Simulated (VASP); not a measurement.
Runs of VASP 6.6.1 on Tl. The structure is that of space group Fm-3m (No. 225), or close to it. The cells are those of the table. This isn't the form of Tl at room conditions, which is hcp.

```csv
level,cell,k mesh,smearing,gap on the mesh (eV),pressure (GPa)
r2SCAN,"a = 3.437 Å, angles 60.0°, 1 atom",12 × 12 × 12,fermi-dirac 0.1 eV,none,1.5
r2SCAN,"a = 3.474 Å, angles 60.0°, 1 atom",12 × 12 × 12,fermi-dirac 0.1 eV,none,0.3
PBE,"a = 3.461 Å, angles 60.0°, 1 atom",38 × 38 × 38,fermi-dirac 0.0612256 eV,none,1.8
r2SCAN,"a = 3.545 Å, angles 60.0°, 1 atom",12 × 12 × 12,fermi-dirac 0.1 eV,none,(a)
r2SCAN,"a = 3.510 Å, angles 60.0°, 1 atom",12 × 12 × 12,fermi-dirac 0.1 eV,none,-0.7
r2SCAN,"a = 3.580 Å, angles 60.0°, 1 atom",12 × 12 × 12,fermi-dirac 0.1 eV,none,(b)
```

Alike in all rows: task single point; potentials or basis VASP PAW PBE potentials, release 64 (Tl_d); no spin polarisation; cutoff (eV) 520.

Task: Estimate the missing entries.

Result: (a) -1.5; (b) -2.1.

Caveats: spin-orbit coupling is left out, which moves the levels of the heavy elements; the PAW data sets were made with another functional, which shifts forces and pressure a little (at least some runs).

A k mesh can miss the band edges, and the runs leave out spin-orbit coupling on Tl.

A gap of «none» marks levels without a gap at the run's occupations.

Wall times: r2SCAN single point (5 runs), 1.7 to 2.3 min each; PBE single point, 7.4 min. They ran on one MPI rank of AMD EPYC 9755. Launch command: `mpirun -np 1 vasp_std > vasp.out`. This isn't a like-for-like benchmark. The hosts were shared with other jobs.
